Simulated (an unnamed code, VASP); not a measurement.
**One calculation of CdS5, two programs**

```
CELL_PARAMETERS angstrom
4.37164 -0.00057 -0.00007
-1.02904 4.30055 0.00016
-1.83560 -1.58493 8.76652
ATOMIC_POSITIONS crystal
Cd 0.03342 0.07883 0.99826
S 0.87454 0.57931 0.64707
S 0.45104 0.28619 0.49523
S 0.57193 0.98363 0.34201
S 0.61329 0.22158 0.15620
S 0.80979 0.49647 0.86124
```

Change from the starting cell: the structure that the rattled cell fell into.

Alike in both runs: functional PBE; k mesh 8 × 6 × 4; occupations gaussian, width 0.02 eV; no spin polarisation.

The unnamed code relaxed the structure, and its values are those at the end. VASP's run is a single point on that final structure, the one shown.

```csv
,VASP,unnamed code
version,VASP 6.6.1,unnamed code
potentials or method,"VASP PAW PBE potentials, release 64 (Cd, S)","scalar-relativistic, plane waves, PAW"
plane-wave cutoff (eV),520,420
valence electrons in the cell,42,50
```

The unnamed code gave:

```
gap on the k mesh at the Fermi level (eV) : 1.18
least direct gap on the mesh (eV)         : 1.44
pressure (GPa)                            : 0.0
rms of the force components (eV/Å)        : 0.003
```

Task: Estimate VASP's values.

Result: gap on the k mesh at the Fermi level (eV): 1.21; least direct gap on the mesh (eV): 1.47; pressure (GPa): -0.2; rms of the force components (eV/Å): 0.061.

VASP's potentials hold 42 valence electrons a cell and the unnamed code's 50, so a difference there can come from the potentials and not from the codes.

Run times:

|  | unnamed code | VASP |
| --- | --- | --- |
| wall time | 64 s | not given |
| run on | 1 thread | 1 core |
| processor | Intel Xeon 6975P-C (Granite Rapids) | Intel Xeon Platinum 8259CL (Skylake/Cascade Lake) |
| launch command | `dft run input.yaml --threads 1 --pin off --max-ram 2560MiB --backend cpu --events-out ev --progress --plain --runs-dir out` | `mpirun -np 1 vasp_std > vasp.out` |

Each time is that of a single run on a host shared with other jobs, which can slow it. The unnamed code's time covers its whole relaxation, of 3 steps. The unnamed code was a development build.
